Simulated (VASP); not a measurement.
Set up this calculation in VASP 6.6.1, as the native input.

* Task: single point
* Functional: PBE
* Potentials or basis: VASP PAW PBE potentials, release 64 (Be, H)
* Cutoff: 600 eV
* k mesh: 10 × 10 × 10
* Occupations: gaussian, width 0.01 eV
* Spin: no spin polarisation
* Dipole correction: no
* Further INCAR settings: ALGO = Normal; EDIFF = 1e-06; NBANDS = 13

The structure of BeH2 lies in POSCAR:

```
BeH2
1.0
   -1.6461349304      1.6461349304      3.4072528703
    1.6461349304     -1.6461349304      3.4072528703
    1.6461349304      1.6461349304     -3.4072528703
Be H
2 4
Direct
    0.7500000000      0.2500000000      0.5000000000
    0.0000000000      0.0000000000      0.0000000000
    0.5197519420      0.0197519420      0.5000000000
    0.7697519420      0.7697519420      0.0000000000
    0.2302480580      0.2302480580      0.0000000000
    0.9802480580      0.4802480580      0.5000000000
```

The input as run:

INCAR

```
  PREC = Accurate
  ENCUT = 600
  EDIFF = 1E-6
  ISMEAR = 0
  SIGMA = 0.01
  LREAL = F
  LASPH = T
  NELM = 120
  ALGO = Normal
  ISIF = 2
  LWAVE = F
  LCHARG = F
  GGA = PE
  NBANDS = 13
  GGA_COMPAT = F
```

KPOINTS

```
regular mesh
0
Gamma
  10 10 10
```

Potentials or basis: VASP PAW PBE potentials, release 64 (Be, H).

The run is started by

```sh
$ cat potpaw_PBE.64/Be/POTCAR potpaw_PBE.64/H/POTCAR > POTCAR
$ mpirun -np 1 vasp_std > vasp.out
```

Results of the run:

- Pressure: -4.5 GPa
- Largest force: 0.111 eV/Å
- Band gap on the k mesh: 2.19 eV (least direct gap 2.25 eV)

Caveat: the cell stands under tension.

Wall time 49 s on 1 thread of Intel Xeon 8481C, on a shared host, peak memory 0.22 GiB.
